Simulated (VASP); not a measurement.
# InSb (F-43m) in VASP: single point with LDA

Aim: the single point of InSb with LDA.

Program: VASP 6.6.1. These are calculated values, not measurements. Logs are shortened: lines on timing, memory, paths and dates and some standing lists are left out, and cuts for length are marked.

## (1) The cell of the first run

Symmetry: F-43m, No. 216, cubic system. The conventional cell has a = 6.450 Å, b = 6.450 Å, c = 6.450 Å, α = 90.00°, β = 90.00°, γ = 90.00°. In (site symmetry -43m) has 4 Sb at 2.79 Å within 3.7 Å. Within 3.7 Å of Sb (site symmetry -43m) lie 4 In at 2.79 Å.

## (2) Single point, LDA

INCAR

```
SYSTEM = InSb
ALGO = Normal
EDIFF = 1E-6
ENCUT = 500
GGA_COMPAT = .False.
ISIF = 2
ISMEAR = 0
LASPH = .True.
LCHARG = .False.
LREAL = .False.
LWAVE = .False.
NBANDS = 16
NELM = 120
PREC = Accurate
SIGMA = 0.01
```

KPOINTS

```
k-points
0
Gamma
  10 10 10
  0 0 0
```

POSCAR

```
InSb
1.0
    0.0000000000      3.2252477604      3.2252477604
    3.2252477604      0.0000000000      3.2252477604
    3.2252477604      3.2252477604      0.0000000000
In Sb
1 1
Direct
    0.0000000000      0.0000000000      0.0000000000
    0.2500000000      0.2500000000      0.2500000000
```

Potentials or basis: VASP PAW LDA potentials, release 64 (In_d, Sb).

On the command line:

```
$ cat potpaw_LDA.64/In_d/POTCAR potpaw_LDA.64/Sb/POTCAR > POTCAR
$ mpirun -np 1 vasp_std > vasp.out
```

OUTCAR:

```text
SYSTEM = InSb
   EDIFF = 1E-6
   ENCUT = 500
   ISIF = 2
   ISMEAR = 0
   LASPH = .True.
   LREAL = .False.
   NELM = 120
   PREC = Accurate

 ion  position               nearest neighbor table
   1  0.000  0.000  0.000-   2 2.79   2 2.79   2 2.79   2 2.79
   2  0.250  0.250  0.250-   1 2.79   1 2.79   1 2.79   1 2.79

  LATTYP: Found a face centered cubic cell.
 ALAT       =     6.4504955208

  Lattice vectors:

 A1 = (   0.0000000000,   3.2252477604,   3.2252477604)
 A2 = (   3.2252477604,   0.0000000000,   3.2252477604)
 A3 = (   3.2252477604,   3.2252477604,   0.0000000000)

Analysis of symmetry for initial positions (statically):
=====================================================================
 Subroutine PRICEL returns:
 Original cell was already a primitive cell.

 Routine SETGRP: Setting up the symmetry group for a
 face centered cubic supercell.

 Subroutine GETGRP returns: Found 24 space group operations
 (whereof 24 operations were pure point group operations)
 out of a pool of 48 trial point group operations.

The static configuration has the point symmetry T_d .

Analysis of symmetry for dynamics (positions and initial velocities):
=====================================================================
 Subroutine PRICEL returns:
 Original cell was already a primitive cell.

 Routine SETGRP: Setting up the symmetry group for a
 face centered cubic supercell.

 Subroutine GETGRP returns: Found 24 space group operations
 (whereof 24 operations were pure point group operations)
 out of a pool of 48 trial point group operations.

The dynamic configuration has the point symmetry T_d .

 Subroutine INISYM returns: Found 24 space group operations
 (whereof 24 operations are pure point group operations),
 and found     1 'primitive' translations

----------------------------------------------------------------------------------------

                                     Primitive cell

  volume of cell :      67.0995

  direct lattice vectors                    reciprocal lattice vectors
     0.000000000  3.225247760  3.225247760    -0.155026850  0.155026850  0.155026850
     3.225247760  0.000000000  3.225247760     0.155026850 -0.155026850  0.155026850
     3.225247760  3.225247760  0.000000000     0.155026850  0.155026850 -0.155026850

  length of vectors
     4.561189125  4.561189125  4.561189125     0.268514380  0.268514380  0.268514380

  position of ions in fractional coordinates (direct lattice)
     0.000000000  0.000000000  0.000000000
     0.250000000  0.250000000  0.250000000

  ion indices of the primitive-cell ions
   primitive index   ion index
                 1           1
                 2           2

----------------------------------------------------------------------------------------

 KPOINTS: k-points

Automatic generation of k-mesh.
 Grid dimensions read from file:
 generate k-points for:   10   10   10

 Generating k-lattice:

  Cartesian coordinates                     Fractional coordinates (reciprocal lattice)
    -0.015502685  0.015502685  0.015502685     0.100000000  0.000000000  0.000000000
     0.015502685 -0.015502685  0.015502685     0.000000000  0.100000000  0.000000000
     0.015502685  0.015502685 -0.015502685     0.000000000  0.000000000  0.100000000

  Length of vectors
     0.026851438  0.026851438  0.026851438

  Shift w.r.t. Gamma in fractional coordinates (k-lattice)
     0.000000000  0.000000000  0.000000000

 Subroutine IBZKPT returns following result:
 ===========================================

 Found     47 irreducible k-points:

 Following reciprocal coordinates:
            Coordinates               Weight
  0.000000  0.000000  0.000000      1.000000
  0.100000  0.000000  0.000000      8.000000
  0.200000  0.000000  0.000000      8.000000
  0.300000  0.000000  0.000000      8.000000
  0.400000  0.000000  0.000000      8.000000
  0.500000  0.000000  0.000000      4.000000
[... 16 lines left out ...]
  0.300000  0.300000  0.000000      6.000000
  0.400000  0.300000  0.000000     24.000000
 [... further k-points ...]
   k-points           NKPTS =     47   k-points in BZ     NKDIM =     47   number of bands    NBANDS=     16
   number of dos      NEDOS =    301   number of ions     NIONS =      2
   total plane-waves  NPLWV =  46656
   dimension x,y,z NGX =    36 NGY =   36 NGZ =   36
   dimension x,y,z NGXF=    72 NGYF=   72 NGZF=   72
   ions per type =               1   1
   NGX,Y,Z   is equivalent  to a cutoff of  13.12, 13.12, 13.12 a.u.
   NGXF,Y,Z  is equivalent  to a cutoff of  26.24, 26.24, 26.24 a.u.
 SYSTEM =  InSb
   PREC   = accura    normal or accurate (medium, high low for compatibility)
   ISTART =      0    job   : 0-new  1-cont  2-samecut
   ICHARG =      2    charge: 1-file 2-atom 10-const
   ISPIN  =      1    spin polarized calculation?
   LNONCOLLINEAR =      F non collinear calculations
   LSORBIT =      F    spin-orbit coupling
   LASPH  =      T    aspherical Exc in radial PAW
   ENCUT  =  500.0 eV  36.75 Ry    6.06 a.u.   8.32  8.32  8.32*2*pi/ulx,y,z
   NELM   =    120;   NELMIN=  2; NELMDL= -5     # of ELM steps
   EDIFF  = 0.1E-05   stopping-criterion for ELM
   LREAL  =      F    real-space projection
   EDIFFG = 0.1E-04   stopping-criterion for IOM
   NSW    =      0    number of steps for IOM
   IBRION =     -1    ionic relax: 0-MD 1-quasi-New 2-CG
   NFREE  =      0    steps in history (QN), initial steepest desc. (CG)
   ISIF   =      2    stress and relaxation
   ISYM   =      2    0-nonsym 1-usesym 2-fastsym
   POTIM  = 0.5000    time-step for ionic-motion
   TEBEG  =    0.0;   TEEND  =   0.0 temperature during run
   PSTRESS=    0.0 pullay stress
   NELECT =      18.0000    total number of electrons
   NUPDOWN=      -1.0000    fix difference up-down
   EMIN   =  10.00;   EMAX   =-10.00  energy-range for DOS
   EFERMI =   0.00;   METHOD = LEGACY
   ISMEAR =     0;   SIGMA  =   0.01  broadening in eV -4-tet -1-fermi 0-gaus
   EFERMI_NEDOS =   21; number of points for ismear=-14 and -15
   IALGO  =     38    algorithm
   IMIX   =      4    mixing-type and parameters
     AMIX     =   0.40;   BMIX     =  1.00
     AMIX_MAG =   1.60;   BMIX_MAG =  1.00
  volume/ion in A,a.u.               =      33.55       226.40
  Fermi-wavevector in a.u.,A,eV,Ry     =   1.055827  1.995223 15.167363  1.114770
  Thomas-Fermi vector in A             =   2.191039
   LORBIT       =      0    0 simple, 1 ext, 2 COOP (PROOUT), +10 PAW based schemes
   GGA     = CA    functional components
   LHFCALC =     F    Hartree Fock is set to
   AEXX    =    0.0000 exact exchange contribution
   IVDW    =     0    specifies the selected vdW correction
   LEPSILON=     F    determine dielectric tensor
   LRPA    =     F    only Hartree local field effects (RPA)
 non-spin polarized calculation
 Gauss-broadening in eV      SIGMA  =   0.01
  energy-cutoff  :      500.00
  volume of cell :       67.10
 maximum number of plane-waves:      1724
 NGX is ok and might be reduce to    36

 number of electron      17.9999996 magnetization

 Free energy of the ion-electron system (eV)
  ---------------------------------------------------
  ext. energy  EPLUGINS =         0.00000000
  ---------------------------------------------------
  free energy    TOTEN  =        -8.21555412 eV

  energy without entropy =       -8.21553870  energy(sigma->0) =       -8.21554641

 E-fermi :   5.0347     XC(G=0):  -9.0479

 val. band max:        5.0316771539   @ k =   0.0000   0.0000   0.0000
 cond. band min:       5.4756019463   @ k =   0.5000   0.0000   0.0000
 fundamental gap:      0.4439247925
 Fermi energy:         5.0347227695

 k-point     1 :       0.0000    0.0000    0.0000
  band No.  band energies     occupation
      1      -9.5560      2.00000
      2      -9.5560      2.00000
      3      -9.5560      2.00000
      4      -9.4649      2.00000
      5      -9.4649      2.00000
      6      -5.8260      2.00000
[... 8 lines left out ...]
     15      13.3180      0.00000
     16      13.3180      0.00000

 k-point     2 :       0.1000    0.0000    0.0000
  band No.  band energies     occupation
      1      -9.5612      2.00000
      2      -9.5538      2.00000
      3      -9.5538      2.00000
      4      -9.4651      2.00000
      5      -9.4651      2.00000
      6      -5.7328      2.00000
[... 8 lines left out ...]
     15      12.6426      0.00000
     16      12.6426      0.00000

 k-point     3 :       0.2000    0.0000    0.0000
  band No.  band energies     occupation
      1      -9.5746      2.00000
      2      -9.5481      2.00000
      3      -9.5481      2.00000
      4      -9.4654      2.00000
      5      -9.4654      2.00000
      6      -5.4639      2.00000
[... 8 lines left out ...]
     15      12.2488      0.00000
     16      12.2488      0.00000

 k-point     4 :       0.3000    0.0000    0.0000
  band No.  band energies     occupation
      1      -9.5908      2.00000
      2      -9.5418      2.00000
      3      -9.5418      2.00000
      4      -9.4649      2.00000
      5      -9.4649      2.00000
      6      -5.0598      2.00000
[... 8 lines left out ...]
     15      12.5022      0.00000
     16      12.5022      0.00000

 k-point     5 :       0.4000    0.0000    0.0000
  band No.  band energies     occupation
      1      -9.6038      2.00000
      2      -9.5373      2.00000
      3      -9.5373      2.00000
      4      -9.4639      2.00000
      5      -9.4639      2.00000
      6      -4.6307      2.00000
[... 8 lines left out ...]
     15      13.3541      0.00000
     16      13.3541      0.00000

 k-point     6 :       0.5000    0.0000    0.0000
  band No.  band energies     occupation
      1      -9.6087      2.00000
      2      -9.5358      2.00000
      3      -9.5358      2.00000
      4      -9.4633      2.00000
      5      -9.4633      2.00000
      6      -4.4223      2.00000
[... 8 lines left out ...]
     15      14.1738      0.00000
     16      14.1738      0.00000

 k-point     7 :       0.1000    0.1000    0.0000
  band No.  band energies     occupation
      1      -9.5654      2.00000
      2      -9.5516      2.00000
      3      -9.5516      2.00000
      4      -9.4665      2.00000
      5      -9.4641      2.00000
      6      -5.7016      2.00000
[... 8 lines left out ...]
     15      11.8873      0.00000
     16      13.4163      0.00000

 k-point     8 :       0.2000    0.1000    0.0000
  band No.  band energies     occupation
      1      -9.5768      2.00000
      2      -9.5469      2.00000
      3      -9.5460      2.00000
      4      -9.4680      2.00000
      5      -9.4634      2.00000
      6      -5.4904      2.00000
[... 8 lines left out ...]
     15      12.2073      0.00000
     16      13.0508      0.00000

 k-point     9 :       0.3000    0.1000    0.0000
  band No.  band energies     occupation
      1      -9.5911      2.00000
      2      -9.5416      2.00000
      3      -9.5394      2.00000
      4      -9.4686      2.00000
      5      -9.4627      2.00000
      6      -5.1276      2.00000
[... 8 lines left out ...]
     15      12.5462      0.00000
     16      13.0997      0.00000
[... 172 lines left out ...]
 k-point    19 :       0.5000    0.2000    0.0000
  band No.  band energies     occupation
      1      -9.6178      2.00000
      2      -9.5294      2.00000
      3      -9.5258      2.00000
      4      -9.4714      2.00000
      5      -9.4614      2.00000
      6      -4.2605      2.00000
[... 8 lines left out ...]
     15      14.1715      0.00000
     16      14.3138      0.00000

 k-point    20 :      -0.4000    0.2000    0.0000
  band No.  band energies     occupation
      1      -9.6166      2.00000
      2      -9.5301      2.00000
      3      -9.5273      2.00000
      4      -9.4681      2.00000
      5      -9.4642      2.00000
      6      -4.2023      2.00000
[... 8 lines left out ...]
     15      13.0441      0.00000
     16      13.8623      0.00000

 k-point    21 :      -0.3000    0.2000    0.0000
  band No.  band energies     occupation
      1      -9.6091      2.00000
      2      -9.5322      2.00000
      3      -9.5321      2.00000
      4      -9.4669      2.00000
      5      -9.4654      2.00000
      6      -4.5030      2.00000
[... 8 lines left out ...]
     15      13.0203      0.00000
     16      14.3472      0.00000

 k-point    22 :      -0.2000    0.2000    0.0000
  band No.  band energies     occupation
      1      -9.5973      2.00000
      2      -9.5391      2.00000
      3      -9.5360      2.00000
      4      -9.4681      2.00000
      5      -9.4640      2.00000
      6      -4.9179      2.00000
[... 8 lines left out ...]
     15      13.2712      0.00000
     16      13.8163      0.00000

 k-point    23 :       0.3000    0.3000    0.0000
  band No.  band energies     occupation
      1      -9.6156      2.00000
      2      -9.5254      2.00000
      3      -9.5254      2.00000
      4      -9.4780      2.00000
      5      -9.4588      2.00000
      6      -4.7824      2.00000
[... 8 lines left out ...]
     15      14.1843      0.00000
     16      14.6071      0.00000

 k-point    24 :       0.4000    0.3000    0.0000
  band No.  band energies     occupation
      1      -9.6255      2.00000
      2      -9.5207      2.00000
      3      -9.5196      2.00000
      4      -9.4799      2.00000
      5      -9.4581      2.00000
      6      -4.4259      2.00000
[... 8 lines left out ...]
     15      14.6113      0.00000
     16      15.0249      0.00000

 [... further k-points ...]

------------------------ aborting loop because EDIFF is reached ----------------------------------------

  FORCE on cell =-STRESS in cart. coord.  units (eV):
  Direction    XX          YY          ZZ          XY          YZ          ZX
  --------------------------------------------------------------------------------------
  -------------------------------------------------------------------------------------
  Total        0.0317047      0.0317047      0.0317047      0.0000000      0.0000000     -0.0000000
  in kB        0.7570341      0.7570341      0.7570341      0.0000000      0.0000000     -0.0000000
  external PRESSURE =       0.7570341 kB  Pullay stress =       0.0000000 kB

 VOLUME and BASIS-vectors are now :
 -----------------------------------------------------------------------------
  energy-cutoff  :      500.00
  volume of cell :       67.10
      direct lattice vectors                 reciprocal lattice vectors
     0.000000000  3.225247760  3.225247760    -0.155026850  0.155026850  0.155026850
     3.225247760  0.000000000  3.225247760     0.155026850 -0.155026850  0.155026850
     3.225247760  3.225247760  0.000000000     0.155026850  0.155026850 -0.155026850

 POSITION                                       TOTAL-FORCE (eV/Angst)
 -----------------------------------------------------------------------------------
      0.00000      0.00000      0.00000        -0.000000     -0.000000      0.000000
      1.61262      1.61262      1.61262         0.000000      0.000000     -0.000000
 -----------------------------------------------------------------------------------
    total drift:                               -0.000000     -0.000000     -0.000000

  FREE ENERGIE OF THE ION-ELECTRON SYSTEM (eV)
  ---------------------------------------------------
  free  energy   TOTEN  =        -8.2155541226 eV

  energy  without entropy=       -8.2155386964  energy(sigma->0) =       -8.21554641
```

It took 54 s on 1 thread of Intel Xeon 8481C, shared host; peak memory 0.2 GiB.

Results:

```
Free energy            : -8.2156 eV
Pressure               : 0.1 GPa
Band gap on the k mesh : zero (filled and empty bands touch)
```

Caveat: semilocal functionals underestimate gaps, and a narrow one can read as zero; spin-orbit coupling is left out, which moves the levels of the heavy elements.

The gap in the log of VASP goes by the Fermi energy; the results here count the filled bands.